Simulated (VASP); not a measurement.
A run of VASP 6.6.1 is set up as follows.

File INCAR:

```
PREC = Accurate ; ENCUT = 500
EDIFF = 1E-6 ; ISMEAR = 0
SIGMA = 0.1 ; LREAL = False
LASPH = True ; NELM = 120
ALGO = Normal ; ISIF = 2
LWAVE = False ; LCHARG = False
GGA = PS ; NBANDS = 14
GGA_COMPAT = False
```

The input KPOINTS:

```
regular mesh
0
Gamma
  16 16 16
```

File POSCAR:

```
Bi
1.0
   -1.9369161540      1.9369161540      1.9369161540
    1.9369161540     -1.9369161540      1.9369161540
    1.9369161540      1.9369161540     -1.9369161540
Bi
1
Direct
    0.0000000000      0.0000000000      0.0000000000
```

Potentials or basis: VASP PAW PBE potentials, release 64 (Bi_d).

Command:

```sh
$ cat potpaw_PBE.64/Bi_d/POTCAR > POTCAR
$ mpirun -np 1 vasp_std > vasp.out
```

(1) Estimate the pressure.

(2) What does it give for the band gap on the k mesh?

Results:

(1) 1.8 GPa.

(2) zero (an odd number of electrons rules out a gap without spin polarisation).

Caveat: the PAW data sets were made with another functional, which shifts forces and pressure a little; spin-orbit coupling is left out, which moves the levels of the heavy elements.

The PBEsol single point behind this took 31 s of wall time on one MPI rank of Intel Xeon (Emerald Rapids). The host was shared with other jobs, which can slow a run.
